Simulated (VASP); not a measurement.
Here is a VASP 6.6.1 calculation.

The input INCAR:

```
SYSTEM = ZnO
PREC = Accurate
ENCUT = 600
EDIFF = 1E-7
ISMEAR = 0
SIGMA = 0.02
LREAL = .False.
LASPH = .True.
NELM = 100
ALGO = Normal
ISIF = 3
LWAVE = .False.
LCHARG = .False.
GGA = PE
IBRION = 2
NSW = 80
EDIFFG = -0.005
```

KPOINTS

```
regular mesh
0
Gamma
  21 21 12
  0 0 0
```

Contents of POSCAR:

```
ZnO
1.0
    3.2493080000      0.0000000000      0.0000000000
   -1.6246540000      2.8139832727      0.0000000000
    0.0000000000      0.0000000000      5.2057090000
Zn O
2 2
Direct
    0.3333333333      0.6666666667      0.5000000000
    0.6666666667      0.3333333333      0.0000000000
    0.6666666667      0.3333333333      0.3790100000
    0.3333333333      0.6666666667      0.8790100000
```

Potentials or basis: VASP PAW PBE potentials, release 64 (Zn, O).

Launch:

```bash
$ cat potpaw_PBE.64/Zn/POTCAR potpaw_PBE.64/O/POTCAR > POTCAR
$ mpirun -np 1 vasp_std > vasp.out
```

(1) What does it give for the band gap on the k mesh?

(2) Predict the relaxed volume.

## Answers

(1) 0.72 eV.

(2) 12.40 Å³/atom.

Caveat: semilocal functionals underestimate gaps, and a narrow one can read as zero.

Time and hardware: the PBE cell relaxation behind this (4 atoms in its input) took 69 min of wall time on one MPI rank of virtual AMD Turin. The host was shared with other jobs, which can slow a run.
